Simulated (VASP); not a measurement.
# Os3Pd (Pm-3m) in VASP: single point with PBE

Aim: the single point of Os3Pd with PBE.

All numbers are computed with VASP 6.6.1; they aren't measurements. Logs are shortened: lines on timing, memory, paths and dates and some standing lists are left out, and cuts for length are marked.

### Step 1. The cell of the first run

It takes space group Pm-3m (No. 221, cubic). The conventional cell has a = 3.712 Å, b = 3.712 Å, c = 3.712 Å, α = 90.00°, β = 90.00°, γ = 90.00°. Within 3.5 Å of Pd (site symmetry m-3m) lie 12 Os at 2.62 Å. Within 3.5 Å of Os (site symmetry 4/mmm) lie 4 Pd at 2.62 Å and 8 Os at 2.62 Å.

### Step 2. Single point, PBE

POSCAR

```
Os3Pd
1.0
    3.7121930000      0.0000000000      0.0000000000
    0.0000000000      3.7121930000      0.0000000000
    0.0000000000      0.0000000000      3.7121930000
Pd Os
1 3
Direct
    0.0000000000      0.0000000000      0.0000000000
    0.0000000000      0.5000000000      0.5000000000
    0.5000000000      0.0000000000      0.5000000000
    0.5000000000      0.5000000000      0.0000000000
```

INCAR.step1

```
PREC = Accurate
ENCUT = 520
EDIFF = 1E-6
ISMEAR = -1
SIGMA = 0.1
LREAL = F
LASPH = T
NELM = 120
ALGO = Normal
ISIF = 2
LWAVE = F
LCHARG = T
LMAXMIX = 4
GGA = PE
NBANDS = 25
GGA_COMPAT = F
NEDOS = 2001
LORBIT = 11
```

KPOINTS.step1

```
regular mesh
0
Gamma
  9 9 9
```

INCAR.step2

```
PREC = Accurate
ENCUT = 520
EDIFF = 1E-6
ISMEAR = -5
SIGMA = 0.1
LREAL = F
LASPH = T
NELM = 120
ALGO = Normal
ISIF = 2
LWAVE = F
LCHARG = F
LMAXMIX = 4
GGA = PE
LORBIT = 11
NBANDS = 25
NEDOS = 1001
ICHARG = 11
GGA_COMPAT = F
```

KPOINTS.step2

```
regular mesh
0
Gamma
  14 14 14
```

Potentials or basis: VASP PAW PBE potentials, release 64 (Pd, Os).

Command:

```
cat potpaw_PBE.64/Pd/POTCAR potpaw_PBE.64/Os/POTCAR > POTCAR
cp INCAR.step1 INCAR
cp KPOINTS.step1 KPOINTS
mpirun -np 1 vasp_std > vasp.out
cp INCAR.step2 INCAR
cp KPOINTS.step2 KPOINTS
mpirun -np 1 vasp_std > vasp.out
```

OUTCAR:

```text
PREC = Accurate
   ENCUT = 520
   EDIFF = 1E-6
   ISMEAR = -5
   LREAL = F
   LASPH = T
   NELM = 120
   ISIF = 2
   GGA = PE
   LORBIT = 11
   ICHARG = 11

 ion  position               nearest neighbor table
   1  0.000  0.000  0.000-   2 2.62   3 2.62   4 2.62   2 2.62   3 2.62   2 2.62   4 2.62   2 2.62
                             3 2.62   4 2.62   3 2.62   4 2.62
   2  0.000  0.500  0.500-   1 2.62   3 2.62   4 2.62   1 2.62   4 2.62   1 2.62   3 2.62   1 2.62
                             3 2.62   4 2.62   4 2.62   3 2.62
   3  0.500  0.000  0.500-   1 2.62   2 2.62   4 2.62   1 2.62   4 2.62   2 2.62   4 2.62   4 2.62
                             1 2.62   2 2.62   1 2.62   2 2.62
   4  0.500  0.500  0.000-   1 2.62   2 2.62   3 2.62   2 2.62   3 2.62   1 2.62   3 2.62   3 2.62
                             1 2.62   2 2.62   2 2.62   1 2.62

  LATTYP: Found a simple cubic cell.
 ALAT       =     3.7121930000

  Lattice vectors:

 A1 = (   3.7121930000,   0.0000000000,   0.0000000000)
 A2 = (   0.0000000000,   3.7121930000,   0.0000000000)
 A3 = (   0.0000000000,   0.0000000000,   3.7121930000)

Analysis of symmetry for initial positions (statically):
=====================================================================
 Subroutine PRICEL returns:
 Original cell was already a primitive cell.

 Routine SETGRP: Setting up the symmetry group for a
 simple cubic supercell.

 Subroutine GETGRP returns: Found 48 space group operations
 (whereof 48 operations were pure point group operations)
 out of a pool of 48 trial point group operations.

The static configuration has the point symmetry O_h .

Analysis of symmetry for dynamics (positions and initial velocities):
=====================================================================
 Subroutine PRICEL returns:
 Original cell was already a primitive cell.

 Routine SETGRP: Setting up the symmetry group for a
 simple cubic supercell.

 Subroutine GETGRP returns: Found 48 space group operations
 (whereof 48 operations were pure point group operations)
 out of a pool of 48 trial point group operations.

The dynamic configuration has the point symmetry O_h .

 Subroutine INISYM returns: Found 48 space group operations
 (whereof 48 operations are pure point group operations),
 and found     1 'primitive' translations

----------------------------------------------------------------------------------------

                                     Primitive cell

  volume of cell :      51.1554

  direct lattice vectors                    reciprocal lattice vectors
     3.712193000  0.000000000  0.000000000     0.269382546  0.000000000  0.000000000
     0.000000000  3.712193000  0.000000000     0.000000000  0.269382546  0.000000000
     0.000000000  0.000000000  3.712193000     0.000000000  0.000000000  0.269382546

  length of vectors
     3.712193000  3.712193000  3.712193000     0.269382546  0.269382546  0.269382546

  position of ions in fractional coordinates (direct lattice)
     0.000000000  0.000000000  0.000000000
     0.000000000  0.500000000  0.500000000
     0.500000000  0.000000000  0.500000000
     0.500000000  0.500000000  0.000000000

  ion indices of the primitive-cell ions
   primitive index   ion index
                 1           1
                 2           2
                 3           3
                 4           4

----------------------------------------------------------------------------------------

 KPOINTS: regular mesh

Automatic generation of k-mesh.
 Grid dimensions read from file:
 generate k-points for:   14   14   14

 Generating k-lattice:

  Cartesian coordinates                     Fractional coordinates (reciprocal lattice)
     0.019241610  0.000000000  0.000000000     0.071428571  0.000000000  0.000000000
     0.000000000  0.019241610  0.000000000     0.000000000  0.071428571  0.000000000
     0.000000000  0.000000000  0.019241610     0.000000000  0.000000000  0.071428571

  Length of vectors
     0.019241610  0.019241610  0.019241610

  Shift w.r.t. Gamma in fractional coordinates (k-lattice)
     0.000000000  0.000000000  0.000000000

 TETIRR: Found   1360 inequivalent tetrahedra from    16464

 Subroutine IBZKPT returns following result:
 ===========================================

 Found    120 irreducible k-points:

 Following reciprocal coordinates:
            Coordinates               Weight
  0.000000  0.000000  0.000000      1.000000
  0.071429  0.000000  0.000000      6.000000
  0.142857  0.000000  0.000000      6.000000
  0.214286  0.000000  0.000000      6.000000
  0.285714  0.000000  0.000000      6.000000
  0.357143  0.000000  0.000000      6.000000
[... 16 lines left out ...]
  0.285714  0.214286  0.000000     24.000000
  0.357143  0.214286  0.000000     24.000000
 [... further k-points ...]
   k-points           NKPTS =    120   k-points in BZ     NKDIM =    120   number of bands    NBANDS=     25
   number of dos      NEDOS =   1001   number of ions     NIONS =      4
   total plane-waves  NPLWV =  21952
   dimension x,y,z NGX =    28 NGY =   28 NGZ =   28
   dimension x,y,z NGXF=    56 NGYF=   56 NGZF=   56
   ions per type =               1   3
   NGX,Y,Z   is equivalent  to a cutoff of  12.54, 12.54, 12.54 a.u.
   NGXF,Y,Z  is equivalent  to a cutoff of  25.08, 25.08, 25.08 a.u.
 SYSTEM =  unknown system
   PREC   = accura    normal or accurate (medium, high low for compatibility)
   ISTART =      0    job   : 0-new  1-cont  2-samecut
   ICHARG =     11    charge: 1-file 2-atom 10-const
   ISPIN  =      1    spin polarized calculation?
   LNONCOLLINEAR =      F non collinear calculations
   LSORBIT =      F    spin-orbit coupling
   LASPH  =      T    aspherical Exc in radial PAW
   ENCUT  =  520.0 eV  38.22 Ry    6.18 a.u.   6.90  6.90  6.90*2*pi/ulx,y,z
   NELM   =    120;   NELMIN=  2; NELMDL=  0     # of ELM steps
   EDIFF  = 0.1E-05   stopping-criterion for ELM
   LREAL  =      F    real-space projection
   EDIFFG = 0.1E-04   stopping-criterion for IOM
   NSW    =      0    number of steps for IOM
   IBRION =     -1    ionic relax: 0-MD 1-quasi-New 2-CG
   NFREE  =      0    steps in history (QN), initial steepest desc. (CG)
   ISIF   =      2    stress and relaxation
   ISYM   =      2    0-nonsym 1-usesym 2-fastsym
   POTIM  = 0.5000    time-step for ionic-motion
   TEBEG  =    0.0;   TEEND  =   0.0 temperature during run
   PSTRESS=    0.0 pullay stress
   NELECT =      34.0000    total number of electrons
   NUPDOWN=      -1.0000    fix difference up-down
   EMIN   =  10.00;   EMAX   =-10.00  energy-range for DOS
   EFERMI =   0.00;   METHOD = LEGACY
   ISMEAR =    -5;   SIGMA  =   0.10  broadening in eV -4-tet -1-fermi 0-gaus
   EFERMI_NEDOS =   21; number of points for ismear=-14 and -15
   IALGO  =     38    algorithm
   IMIX   =      4    mixing-type and parameters
     AMIX     =   0.40;   BMIX     =  1.00
     AMIX_MAG =   1.60;   BMIX_MAG =  1.00
  volume/ion in A,a.u.               =      12.79        86.30
  Fermi-wavevector in a.u.,A,eV,Ry     =   1.428688  2.699828 27.771506  2.041148
  Thomas-Fermi vector in A             =   2.548722
   LORBIT       =     11    0 simple, 1 ext, 2 COOP (PROOUT), +10 PAW based schemes
   GGA     = PE    functional components
   LHFCALC =     F    Hartree Fock is set to
   AEXX    =    0.0000 exact exchange contribution
   IVDW    =     0    specifies the selected vdW correction
   LEPSILON=     F    determine dielectric tensor
   LRPA    =     F    only Hartree local field effects (RPA)
 non-spin polarized calculation
 Fermi weights with tetrahedron method with Bloechl corrections
  energy-cutoff  :      520.00
  volume of cell :       51.16
 maximum number of plane-waves:      1406
 NGX is ok and might be reduce to    28

 number of electron      33.9999997 magnetization

 Free energy of the ion-electron system (eV)
  ---------------------------------------------------
  ext. energy  EPLUGINS =         0.00000000
  ---------------------------------------------------
  free energy    TOTEN  =       -36.57333695 eV

  energy without entropy =      -36.57333695  energy(sigma->0) =      -36.57333695

 E-fermi :  11.7000     XC(G=0): -14.4836

 val. band max:       11.8623886354   @ k =   0.5000   0.2143   0.2143
 cond. band min:      11.6141324920   @ k =   0.2857   0.2857   0.2857
 fundamental gap:     -0.2482561433
 Fermi energy:        11.7000026306

 k-point     1 :       0.0000    0.0000    0.0000
  band No.  band energies     occupation
      1       0.3159      2.00000
      2       2.9849      2.00000
      3       2.9849      2.00000
      4       3.0708      2.00000
      5       3.6220      2.00000
      6       3.6220      2.00000
[... 17 lines left out ...]
     24      15.2193      0.00000
     25      23.9088      0.00000

 k-point     2 :       0.0714    0.0000    0.0000
  band No.  band energies     occupation
      1       0.4005      2.00000
      2       3.0322      2.00000
      3       3.0488      2.00000
      4       3.1342      2.00000
      5       3.6580      2.00000
      6       3.6816      2.00000
[... 17 lines left out ...]
     24      15.6577      0.00000
     25      23.4315      0.00000

 k-point     3 :       0.1429    0.0000    0.0000
  band No.  band energies     occupation
      1       0.6506      2.00000
      2       3.1638      2.00000
      3       3.2349      2.00000
      4       3.3239      2.00000
      5       3.7650      2.00000
      6       3.8594      2.00000
[... 17 lines left out ...]
     24      16.6243      0.00000
     25      22.8228      0.00000

 k-point     4 :       0.2143    0.0000    0.0000
  band No.  band energies     occupation
      1       1.0533      2.00000
      2       3.3571      2.00000
      3       3.5249      2.00000
      4       3.6287      2.00000
      5       3.9402      2.00000
      6       4.1522      2.00000
[... 17 lines left out ...]
     24      17.7400      0.00000
     25      22.3280      0.00000

 k-point     5 :       0.2857    0.0000    0.0000
  band No.  band energies     occupation
      1       1.5837      2.00000
      2       3.5725      2.00000
      3       3.8840      2.00000
      4       4.0183      2.00000
      5       4.1776      2.00000
      6       4.5536      2.00000
[... 17 lines left out ...]
     24      18.8786      0.00000
     25      21.9744      0.00000

 k-point     6 :       0.3571    0.0000    0.0000
  band No.  band energies     occupation
      1       2.1963      2.00000
      2       3.7382      2.00000
      3       4.2526      2.00000
      4       4.4371      2.00000
      5       4.4661      2.00000
      6       5.0523      2.00000
[... 17 lines left out ...]
     24      19.9829      0.00000
     25      21.7356      0.00000
[... 393 lines left out ...]
 k-point    21 :       0.5000    0.1429    0.0000
  band No.  band energies     occupation
      1       3.4056      2.00000
      2       3.8726      2.00000
      3       4.8367      2.00000
      4       5.0943      2.00000
      5       5.1278      2.00000
      6       5.6798      2.00000
[... 17 lines left out ...]
     24      19.8149      0.00000
     25      22.8596      0.00000

 k-point    22 :       0.2143    0.2143    0.0000
  band No.  band energies     occupation
      1       1.7139      2.00000
      2       3.8119      2.00000
      3       3.8802      2.00000
      4       4.0628      2.00000
      5       4.4025      2.00000
      6       4.4462      2.00000
[... 17 lines left out ...]
     24      19.6926      0.00000
     25      20.1933      0.00000

 k-point    23 :       0.2857    0.2143    0.0000
  band No.  band energies     occupation
      1       2.1921      2.00000
      2       4.0594      2.00000
      3       4.1649      2.00000
      4       4.4197      2.00000
      5       4.6174      2.00000
      6       4.7947      2.00000
[... 17 lines left out ...]
     24      19.5824      0.00000
     25      20.6967      0.00000

 k-point    24 :       0.3571    0.2143    0.0000
  band No.  band energies     occupation
      1       2.7530      2.00000
      2       4.2906      2.00000
      3       4.4620      2.00000
      4       4.8329      2.00000
      5       4.8565      2.00000
      6       5.2385      2.00000
[... 17 lines left out ...]
     24      19.1853      0.00000
     25      21.7228      0.00000

 [... further k-points ...]
[... 5 lines left out ...]
  --------------------------------------------------------------------------------------
  -------------------------------------------------------------------------------------
  Total       17.3741416     17.3741416     17.3741416      0.0000000      0.0000000      0.0000000
  in kB      544.1545897    544.1545897    544.1545897      0.0000000      0.0000000      0.0000000
  external PRESSURE =     544.1545897 kB  Pullay stress =       0.0000000 kB

 VOLUME and BASIS-vectors are now :
 -----------------------------------------------------------------------------
  energy-cutoff  :      520.00
  volume of cell :       51.16
      direct lattice vectors                 reciprocal lattice vectors
     3.712193000  0.000000000  0.000000000     0.269382546  0.000000000  0.000000000
     0.000000000  3.712193000  0.000000000     0.000000000  0.269382546  0.000000000
     0.000000000  0.000000000  3.712193000     0.000000000  0.000000000  0.269382546

 POSITION                                       TOTAL-FORCE (eV/Angst)
 -----------------------------------------------------------------------------------
      0.00000      0.00000      0.00000         0.000000      0.000000      0.000000
      0.00000      1.85610      1.85610         0.000000      0.000000      0.000000
      1.85610      0.00000      1.85610         0.000000      0.000000      0.000000
      1.85610      1.85610      0.00000         0.000000      0.000000      0.000000
 -----------------------------------------------------------------------------------
    total drift:                               -0.000000      0.000000      0.000000

  FREE ENERGIE OF THE ION-ELECTRON SYSTEM (eV)
  ---------------------------------------------------
  free  energy   TOTEN  =       -36.5733369471 eV

  energy  without entropy=      -36.5733369471  energy(sigma->0) =      -36.57333695

 total charge

# of ion       s       p       d       tot
------------------------------------------
    1        0.652   1.017   8.517  10.186
    2        0.712   0.816   6.167   7.695
    3        0.712   0.816   6.167   7.695
    4        0.712   0.816   6.167   7.695
--------------------------------------------------
tot          2.788   3.465  27.016  33.269
```

Run time: 2.5 min. Hardware: 1 thread of Intel Xeon 8481C, shared host; peak memory 0.26 GiB.

Results:

- Valence electrons inside the program's atomic spheres: Pd 10.19; Os 7.70

Levels at points of the mesh, in eV from the Fermi level:
| k point | band 14 | band 15 | band 16 | band 17 | band 18 | band 19 | band 20 | band 21 |
| --- | --- | --- | --- | --- | --- | --- | --- | --- |
| (0.00, 0.00, 0.00) | 1.08 | 1.08 | 1.45 | 1.45 | 2.23 | 2.23 | 2.23 | 2.69 |
| (0.50, 0.00, 0.00) | -2.27 | -1.75 | -1.01 | -1.01 | -0.98 | -0.94 | 0.93 | 1.19 |
| (0.50, 0.50, 0.00) | -1.83 | -1.83 | -1.81 | -1.81 | -1.77 | -0.36 | -0.25 | 2.22 |
| (0.50, 0.50, 0.50) | -0.61 | -0.61 | -0.33 | 0.68 | 0.68 | 0.68 | 1.16 | 1.16 |

Caveat: spin-orbit coupling is left out, which moves the levels of the heavy elements.
